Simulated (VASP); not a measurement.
# CdH (R-3m) in VASP: a series of runs

CdH is run at these levels: PBE; tasks: single point, relaxation of cell and atoms.

Everything below comes from runs of VASP 6.6.1. Logs are shortened: lines on timing, memory, paths and dates and some standing lists are left out, and cuts for length are marked.

### Step 1. The cell of the first run

It takes space group R-3m (No. 166, trigonal). Conventional cell: a = 3.723 Å, b = 3.723 Å, c = 6.888 Å, α = 90.00°, β = 90.00°, γ = 120.00°. Cd (site symmetry -3m) has 6 H at 2.44 Å and 6 Cd at 3.14 Å within 3.2 Å. H (site symmetry -3m) has 6 Cd at 2.44 Å and 6 H at 3.14 Å within 3.2 Å.

### Step 2. Single point, PBE

INCAR reads:

```
PREC = Accurate ; ENCUT = 520
EDIFF = 1E-6 ; ISMEAR = 0
SIGMA = 0.1 ; LREAL = False
LASPH = True ; NELM = 100
ALGO = Normal ; ISIF = 2
LWAVE = False ; LCHARG = False
GGA = PE ; NBANDS = 14
```

KPOINTS reads:

```
regular mesh
0
Gamma
  6 6 6
```

POSCAR reads:

```
CdH
1.0
    1.8613476966      1.0746495937      2.2958732197
   -1.8613476966      1.0746495937      2.2958732197
    0.0000000000     -2.1492991873      2.2958732197
Cd H
1 1
Direct
    0.0000000000      0.0000000000      0.0000000000
    0.5000000000      0.5000000000      0.5000000000
```

Potentials or basis: VASP PAW PBE potentials, release 64 (Cd, H).

Run with:

```bash
$ cat potpaw_PBE.64/Cd/POTCAR potpaw_PBE.64/H/POTCAR > POTCAR
$ mpirun -np 1 vasp_std > vasp.out
```

OUTCAR:

```text
PREC = Accurate
   ENCUT = 520
   EDIFF = 1E-6
   ISMEAR = 0
   LREAL = False
   LASPH = True
   NELM = 100
   ISIF = 2
   GGA = PE

 ion  position               nearest neighbor table
   1  0.000  0.000  0.000-
   2  0.500  0.500  0.500-

  LATTYP: Found a trigonal (rhomboedric) cell.
 ALAT       =     3.1449198460
 COS(alpha) =     0.2994069161

  Lattice vectors:

 A1 = (   1.8613476966,   1.0746495937,   2.2958732197)
 A2 = (  -1.8613476966,   1.0746495937,   2.2958732197)
 A3 = (   0.0000000000,  -2.1492991873,   2.2958732197)

Analysis of symmetry for initial positions (statically):
=====================================================================
 Subroutine PRICEL returns:
 Original cell was already a primitive cell.

 Routine SETGRP: Setting up the symmetry group for a
 trigonal (rhombohedral) supercell.

 Subroutine GETGRP returns: Found 12 space group operations
 (whereof 12 operations were pure point group operations)
 out of a pool of 12 trial point group operations.

The static configuration has the point symmetry D_3d.

Analysis of symmetry for dynamics (positions and initial velocities):
=====================================================================
 Subroutine PRICEL returns:
 Original cell was already a primitive cell.

 Routine SETGRP: Setting up the symmetry group for a
 trigonal (rhombohedral) supercell.

 Subroutine GETGRP returns: Found 12 space group operations
 (whereof 12 operations were pure point group operations)
 out of a pool of 12 trial point group operations.

The dynamic configuration has the point symmetry D_3d.

 Subroutine INISYM returns: Found 12 space group operations
 (whereof 12 operations are pure point group operations),
 and found     1 'primitive' translations

----------------------------------------------------------------------------------------

                                     Primitive cell

  volume of cell :      27.5546

  direct lattice vectors                    reciprocal lattice vectors
     1.861347697  1.074649594  2.295873220     0.268622569  0.155089313  0.145188040
    -1.861347697  1.074649594  2.295873220    -0.268622569  0.155089313  0.145188040
     0.000000000 -2.149299187  2.295873220     0.000000000 -0.310178625  0.145188040

  length of vectors
     3.144919846  3.144919846  3.144919846     0.342476782  0.342476782  0.342476782

  position of ions in fractional coordinates (direct lattice)
     0.000000000  0.000000000  0.000000000
     0.500000000  0.500000000  0.500000000

  ion indices of the primitive-cell ions
   primitive index   ion index
                 1           1
                 2           2

----------------------------------------------------------------------------------------

 KPOINTS: regular mesh

Automatic generation of k-mesh.
 Grid dimensions read from file:
 generate k-points for:    6    6    6

 Generating k-lattice:

  Cartesian coordinates                     Fractional coordinates (reciprocal lattice)
     0.044770428  0.025848219  0.024198007     0.166666667 -0.000000000 -0.000000000
    -0.044770428  0.025848219  0.024198007    -0.000000000  0.166666667 -0.000000000
     0.000000000 -0.051696438  0.024198007    -0.000000000 -0.000000000  0.166666667

  Length of vectors
     0.057079464  0.057079464  0.057079464

  Shift w.r.t. Gamma in fractional coordinates (k-lattice)
     0.000000000  0.000000000  0.000000000

 Subroutine IBZKPT returns following result:
 ===========================================

 Found     32 irreducible k-points:

 Following reciprocal coordinates:
            Coordinates               Weight
  0.000000  0.000000  0.000000      1.000000
  0.166667 -0.000000  0.000000      6.000000
  0.333333  0.000000  0.000000      6.000000
  0.500000 -0.000000  0.000000      3.000000
  0.166667  0.166667  0.000000      6.000000
  0.333333  0.166667  0.000000     12.000000
[... 16 lines left out ...]
  0.500000  0.500000  0.166667      6.000000
 -0.333333  0.500000  0.166667     12.000000
 [... further k-points ...]
   k-points           NKPTS =     32   k-points in BZ     NKDIM =     32   number of bands    NBANDS=     14
   number of dos      NEDOS =    301   number of ions     NIONS =      2
   total plane-waves  NPLWV =  13824
   dimension x,y,z NGX =    24 NGY =   24 NGZ =   24
   dimension x,y,z NGXF=    48 NGYF=   48 NGZF=   48
   ions per type =               1   1
   NGX,Y,Z   is equivalent  to a cutoff of  12.69, 12.69, 12.69 a.u.
   NGXF,Y,Z  is equivalent  to a cutoff of  25.37, 25.37, 25.37 a.u.
 SYSTEM =  unknown system
   PREC   = accura    normal or accurate (medium, high low for compatibility)
   ISTART =      0    job   : 0-new  1-cont  2-samecut
   ICHARG =      2    charge: 1-file 2-atom 10-const
   ISPIN  =      1    spin polarized calculation?
   LNONCOLLINEAR =      F non collinear calculations
   LSORBIT =      F    spin-orbit coupling
   LASPH  =      T    aspherical Exc in radial PAW
   ENCUT  =  520.0 eV  38.22 Ry    6.18 a.u.   5.85  5.85  5.85*2*pi/ulx,y,z
   NELM   =    100;   NELMIN=  2; NELMDL= -5     # of ELM steps
   EDIFF  = 0.1E-05   stopping-criterion for ELM
   LREAL  =      F    real-space projection
   EDIFFG = 0.1E-04   stopping-criterion for IOM
   NSW    =      0    number of steps for IOM
   IBRION =     -1    ionic relax: 0-MD 1-quasi-New 2-CG
   NFREE  =      0    steps in history (QN), initial steepest desc. (CG)
   ISIF   =      2    stress and relaxation
   ISYM   =      2    0-nonsym 1-usesym 2-fastsym
   POTIM  = 0.5000    time-step for ionic-motion
   TEBEG  =    0.0;   TEEND  =   0.0 temperature during run
   PSTRESS=    0.0 pullay stress
   NELECT =      13.0000    total number of electrons
   NUPDOWN=      -1.0000    fix difference up-down
   EMIN   =  10.00;   EMAX   =-10.00  energy-range for DOS
   EFERMI =   0.00;   METHOD = LEGACY
   ISMEAR =     0;   SIGMA  =   0.10  broadening in eV -4-tet -1-fermi 0-gaus
   EFERMI_NEDOS =   21; number of points for ismear=-14 and -15
   IALGO  =     38    algorithm
   IMIX   =      4    mixing-type and parameters
     AMIX     =   0.40;   BMIX     =  1.00
     AMIX_MAG =   1.60;   BMIX_MAG =  1.00
  volume/ion in A,a.u.               =      13.78        92.97
  Fermi-wavevector in a.u.,A,eV,Ry     =   1.274456  2.408372 22.099093  1.624238
  Thomas-Fermi vector in A             =   2.407223
   LORBIT       =      0    0 simple, 1 ext, 2 COOP (PROOUT), +10 PAW based schemes
   GGA     = PE    functional components
   LHFCALC =     F    Hartree Fock is set to
   AEXX    =    0.0000 exact exchange contribution
   IVDW    =     0    specifies the selected vdW correction
   LEPSILON=     F    determine dielectric tensor
   LRPA    =     F    only Hartree local field effects (RPA)
 non-spin polarized calculation
 Gauss-broadening in eV      SIGMA  =   0.10
  energy-cutoff  :      520.00
  volume of cell :       27.55
 maximum number of plane-waves:       754
   NGX = 11   NGY = 11   NGZ = 11

 number of electron      12.9999992 magnetization

 Free energy of the ion-electron system (eV)
  ---------------------------------------------------
  ext. energy  EPLUGINS =         0.00000000
  ---------------------------------------------------
  free energy    TOTEN  =        -3.00642095 eV

  energy without entropy =       -3.00266055  energy(sigma->0) =       -3.00454075

 E-fermi :   2.1775     XC(G=0): -10.4566

 val. band max:        1.9047305592   @ k =  -0.3333   0.5000   0.1667
 cond. band min:       2.1840701074   @ k =   0.5000   0.3333   0.1667
 fundamental gap:      0.2793395482
 Fermi energy:         2.1774826171

 k-point     1 :       0.0000    0.0000    0.0000
  band No.  band energies     occupation
      1      -7.1785      2.00000
      2      -7.0417      2.00000
      3      -7.0417      2.00000
      4      -6.3808      2.00000
      5      -6.3086      2.00000
      6      -6.3086      2.00000
      7       6.8363      0.00000
      8      11.3264      0.00000
      9      11.3264      0.00000
     10      12.4058      0.00000
     11      15.5219      0.00000
     12      15.5219      0.00000
     13      21.0408      0.00000
     14      21.0700      0.00000

 k-point     2 :       0.1667   -0.0000    0.0000
  band No.  band energies     occupation
      1      -7.0295      2.00000
      2      -7.0045      2.00000
      3      -6.6146      2.00000
      4      -6.3809      2.00000
      5      -6.3492      2.00000
      6      -6.3196      2.00000
      7       5.0372      0.00000
      8      10.0312      0.00000
      9      11.5331      0.00000
     10      12.8029      0.00000
     11      16.1433      0.00000
     12      18.7428      0.00000
     13      18.8084      0.00000
     14      19.3802      0.00000

 k-point     3 :       0.3333    0.0000    0.0000
  band No.  band energies     occupation
      1      -7.0347      2.00000
      2      -6.9725      2.00000
      3      -6.3950      2.00000
      4      -6.3566      2.00000
      5      -6.2741      2.00000
      6      -5.0606      2.00000
      7       1.5780      2.00000
      8       8.7081      0.00000
      9      12.0769      0.00000
     10      14.5609      0.00000
     11      16.0002      0.00000
     12      17.2596      0.00000
     13      18.3384      0.00000
     14      18.5810      0.00000

 k-point     4 :       0.5000   -0.0000    0.0000
  band No.  band energies     occupation
      1      -7.0537      2.00000
      2      -6.9925      2.00000
      3      -6.3987      2.00000
      4      -6.3647      2.00000
      5      -6.1871      2.00000
      6      -3.4487      2.00000
      7      -0.7901      2.00000
      8       8.2560      0.00000
      9      12.5440      0.00000
     10      14.8888      0.00000
     11      15.4719      0.00000
     12      16.3283      0.00000
     13      19.2201      0.00000
     14      20.3480      0.00000

 k-point     5 :       0.1667    0.1667    0.0000
  band No.  band energies     occupation
      1      -7.0419      2.00000
      2      -6.8077      2.00000
      3      -6.7298      2.00000
      4      -6.3911      2.00000
      5      -6.3101      2.00000
      6      -6.1136      2.00000
      7       5.3939      0.00000
      8       8.7841      0.00000
      9      11.1848      0.00000
     10      12.5930      0.00000
     11      15.9976      0.00000
[... 276 lines left out ...]
 k-point    22 :      -0.1667    0.3333    0.1667
  band No.  band energies     occupation
      1      -7.0423      2.00000
      2      -6.8206      2.00000
      3      -6.6924      2.00000
      4      -6.3680      2.00000
      5      -6.2835      2.00000
      6      -3.4958      2.00000
      7       2.3037      0.07434
      8       5.4454      0.00000
      9       8.6781      0.00000
     10      11.1236      0.00000
     11      17.4216      0.00000
     12      20.1417      0.00000
     13      21.0749      0.00000
     14      21.8256      0.00000

 k-point    23 :       0.5000    0.5000    0.1667
  band No.  band energies     occupation
      1      -7.3149      2.00000
      2      -6.9741      2.00000
      3      -6.4620      2.00000
      4      -6.3673      2.00000
      5      -5.9679      2.00000
      6      -0.8982      2.00000
      7       2.5880      0.00000
      8       4.8704      0.00000
      9       5.6058      0.00000
     10       8.1686      0.00000
     11      15.8040      0.00000
     12      18.5474      0.00000
     13      18.6681      0.00000
     14      21.7681      0.00000

 k-point    24 :      -0.3333    0.5000    0.1667
  band No.  band energies     occupation
      1      -7.2698      2.00000
      2      -6.9302      2.00000
      3      -6.4816      2.00000
      4      -6.3756      2.00000
      5      -6.0946      2.00000
      6      -0.3860      2.00000
      7       1.9047      1.99989
      8       2.9568      0.00000
      9       6.3379      0.00000
     10       9.8397      0.00000
     11      15.8217      0.00000
     12      18.1423      0.00000
     13      22.6303      0.00000
     14      24.1374      0.00000

 [... further k-points ...]

------------------------ aborting loop because EDIFF is reached ----------------------------------------

  FORCE on cell =-STRESS in cart. coord.  units (eV):
  Direction    XX          YY          ZZ          XY          YZ          ZX
  --------------------------------------------------------------------------------------
  -------------------------------------------------------------------------------------
  Total        0.0578514      0.0578514      0.0208525      0.0000000      0.0000000      0.0000000
  in kB        3.3638058      3.3638058      1.2124844      0.0000000      0.0000000      0.0000000
  external PRESSURE =       2.6466987 kB  Pullay stress =       0.0000000 kB

 VOLUME and BASIS-vectors are now :
 -----------------------------------------------------------------------------
  energy-cutoff  :      520.00
  volume of cell :       27.55
      direct lattice vectors                 reciprocal lattice vectors
     1.861347697  1.074649594  2.295873220     0.268622569  0.155089313  0.145188040
    -1.861347697  1.074649594  2.295873220    -0.268622569  0.155089313  0.145188040
     0.000000000 -2.149299187  2.295873220     0.000000000 -0.310178625  0.145188040

 POSITION                                       TOTAL-FORCE (eV/Angst)
 -----------------------------------------------------------------------------------
      0.00000      0.00000      0.00000        -0.000000     -0.000000      0.000000
      0.00000      0.00000      3.44381         0.000000      0.000000      0.000000
 -----------------------------------------------------------------------------------
    total drift:                               -0.000000     -0.000000      0.000000

  FREE ENERGIE OF THE ION-ELECTRON SYSTEM (eV)
  ---------------------------------------------------
  free  energy   TOTEN  =        -3.0064209466 eV

  energy  without entropy=       -3.0026605493  energy(sigma->0) =       -3.00454075
```

It took 3.3 s on 1 thread of Intel Xeon 6975P-C (Granite Rapids), shared host; peak memory 0.14 GiB.

Results:

```
Free energy            : -3.0064 eV
Pressure               : 0.3 GPa
Band gap on the k mesh : zero (an odd number of electrons rules out a gap without spin polarisation)
```

Levels at points of the mesh, in eV from the Fermi level:
| k point | band 2 | band 3 | band 4 | band 5 | band 6 | band 7 | band 8 | band 9 | band 10 | band 11 |
| --- | --- | --- | --- | --- | --- | --- | --- | --- | --- | --- |
| (0.00, 0.00, 0.00) | -9.22 | -9.22 | -8.56 | -8.49 | -8.49 | 4.66 | 9.15 | 9.15 | 10.23 | 13.34 |
| (0.50, 0.00, 0.00) | -9.17 | -8.58 | -8.54 | -8.36 | -5.63 | -2.97 | 6.08 | 10.37 | 12.71 | 13.29 |
| (0.50, 0.50, 0.00) | -9.31 | -8.50 | -8.41 | -8.14 | -2.44 | -0.89 | 2.69 | 2.74 | 8.21 | 10.68 |
| (0.50, 0.50, 0.50) | -9.02 | -9.02 | -8.17 | -8.17 | -3.83 | 0.88 | 3.84 | 6.94 | 6.94 | 10.14 |

Caveat: an odd number of electrons without spin polarisation forces a metal; a magnetic or distorted state may lie lower.

### Step 3. Relaxation of cell and atoms, PBE

This run uses another cell than the first one, of 11.54 Å³/atom.

INCAR reads:

```
SYSTEM = CdH
PREC     = Accurate       ! precision mode
ENCUT    = 600            ! plane-wave cutoff, eV
EDIFF    = 1E-6           ! SCF threshold, eV
ISMEAR   = 0              ! smearing method
SIGMA    = 0.1            ! smearing width, eV
LREAL    = .False.        ! projectors in reciprocal space
LASPH    = .True.         ! aspherical terms in the spheres
NELM     = 100            ! most SCF steps
ALGO     = Normal         ! electronic algorithm
ISIF     = 3              ! what is computed and relaxed
LWAVE    = .False.        ! write WAVECAR
LCHARG   = .False.        ! write CHGCAR
GGA      = PE             ! functional
IBRION   = 2              ! ionic algorithm
NSW      = 90             ! ionic steps
EDIFFG   = -0.0325        ! ionic threshold
```

KPOINTS reads:

```
regular mesh
0
Gamma
  6 6 6
  0 0 0
```

POSCAR reads:

```
CdH
1.0
    1.6674371814      0.9626953055      2.3955649839
   -1.6674371814      0.9626953055      2.3955649839
    0.0000000000     -1.9253906110      2.3955649839
Cd H
1 1
Direct
    0.0000000000      0.0000000000      0.0000000000
    0.5000000000      0.5000000000      0.5000000000
```

Potentials or basis: VASP PAW PBE potentials, release 64 (Cd, H).

Run with:

```bash
$ cat potpaw_PBE.64/Cd/POTCAR potpaw_PBE.64/H/POTCAR > POTCAR
$ mpirun -np 1 vasp_std > vasp.out
```

It took 37 s on 1 thread of Intel Xeon 6975P-C (Granite Rapids), shared host; peak memory 0.17 GiB.

Results (log left out):

```yaml
Free_energy: -3.0037 eV
Relaxed_volume: 13.83 Å³/atom
Relaxed_cell: a = 3.148 Å, b = 3.148 Å, c = 3.148 Å, α = 72.69°, β = 72.69°, γ = 72.69°
Space_group_after_relaxing_to_0.1_Å: R-3m (No. 166)
Energy_gained_by_relaxing: 106.7 meV/atom
Ionic_steps: 14
Pressure_after_relaxing: 0.0 GPa
Band_gap_on_the_k_mesh: zero (an odd number of electrons rules out a gap without spin polarisation)
```

The path:
```tsv
step	energy change (eV)	largest force (eV/Å)	pressure (GPa)	volume (Å³)
1	0.0000	0.0000	13.90	23.07
2	-0.1638	0.0000	2.03	26.58
3	-0.1708	0.0000	-0.71	28.04
4	-0.1714	0.0000	-0.30	27.75
5	-0.1714	0.0000	-0.10	27.66
6	-0.1747	0.0000	-0.04	27.63
7	-0.1911	0.0000	0.24	27.52
8	-0.2114	0.0000	0.80	27.25
9	-0.2117	0.0000	1.01	27.16
10	-0.2119	0.0000	0.96	27.19
11	-0.2107	0.0000	-0.82	28.17
12	-0.2131	0.0000	0.14	27.59
13	-0.2131	0.0000	0.19	27.58
14	-0.2133	0.0000	0.03	27.67
```

Final structure:
```cif
data_structure
_symmetry_space_group_name_H-M 'P 1'
_symmetry_Int_Tables_number 1
_cell_length_a 3.1476
_cell_length_b 3.1476
_cell_length_c 3.1476
_cell_angle_alpha 72.687
_cell_angle_beta 72.687
_cell_angle_gamma 72.687
_cell_volume 27.67
loop_
_atom_site_label
_atom_site_type_symbol
_atom_site_fract_x
_atom_site_fract_y
_atom_site_fract_z
_atom_site_occupancy
Cd1 Cd 0.00000 0.00000 0.00000 1
H1 H 0.50000 0.50000 0.50000 1
```

Levels at points of the mesh, in eV from the Fermi level:
```
           k point  band 2  band 3  band 4  band 5  band 6  band 7  band 8  band 9  band 10
(0.00, 0.00, 0.00)   -9.20   -9.20   -8.54   -8.47   -8.47    4.64    9.13    9.13    10.21
(0.50, 0.00, 0.00)   -9.15   -8.56   -8.52   -8.35   -5.59   -2.96    6.08   10.36    12.70
(0.50, 0.50, 0.00)   -9.28   -8.48   -8.40   -8.12   -2.43   -0.86    2.67    2.73     8.24
(0.50, 0.50, 0.50)   -9.00   -9.00   -8.16   -8.16   -3.79    0.92    3.83    6.91     6.91
```

Caveat: the k points lie up to 0.36 Å⁻¹ apart in the final cell, too coarse for converged energies and pressures of a metal; the volume moved by over 15 % at a fixed basis, so the end points are rough; an odd number of electrons without spin polarisation forces a metal; a magnetic or distorted state may lie lower.

### Step 4. Single point, PBE

INCAR reads:

```
PREC = Accurate ; ENCUT = 520
EDIFF = 1E-6 ; ISMEAR = 0
SIGMA = 0.1 ; LREAL = False
LASPH = True ; NELM = 100
ALGO = Fast ; ISIF = 2
LWAVE = False ; LCHARG = False
GGA = PE ; NBANDS = 14
```

KPOINTS reads:

```
regular mesh
0
Gamma
  6 6 6
```

POSCAR reads:

```
CdH
1.0
    1.8613476966      1.0746495937      2.2958732197
   -1.8613476966      1.0746495937      2.2958732197
    0.0000000000     -2.1492991873      2.2958732197
Cd H
1 1
Direct
    0.0000000000      0.0000000000      0.0000000000
    0.5000000000      0.5000000000      0.5000000000
```

Run with:

```bash
$ cat potpaw_PBE.64/Cd/POTCAR potpaw_PBE.64/H/POTCAR > POTCAR
$ mpirun -np 1 vasp_std > vasp.out
```

Run time: 9.2 s. Hardware: 1 thread of Oxide Virtual Turin-like, shared host; peak memory 0.11 GiB.

It converged, with:

```yaml
Free_energy: -3.0064 eV
Pressure: 0.3 GPa
Band_gap_on_the_k_mesh: zero (an odd number of electrons rules out a gap without spin polarisation)
```

Stress tensor (GPa, compression positive):
```
0.41 0.00 0.00
0.00 0.41 0.00
0.00 0.00 0.20
```

Levels at points of the mesh, in eV from the Fermi level:
```
           k point  band 4  band 5  band 6  band 7  band 8  band 9
(0.00, 0.00, 0.00)   -8.56   -8.49   -8.49    4.66    9.15    9.15
(0.50, 0.00, 0.00)   -8.54   -8.37   -5.63   -2.97    6.08   10.37
(0.50, 0.50, 0.00)   -8.41   -8.14   -2.44   -0.89    2.69    2.74
(0.50, 0.50, 0.50)   -8.17   -8.17   -3.83    0.88    3.84    6.94
```

Caveat: an odd number of electrons without spin polarisation forces a metal; a magnetic or distorted state may lie lower.

(Part 1 of 2 ends here.)

The gap in the log of VASP goes by the Fermi energy; the results here count the filled bands.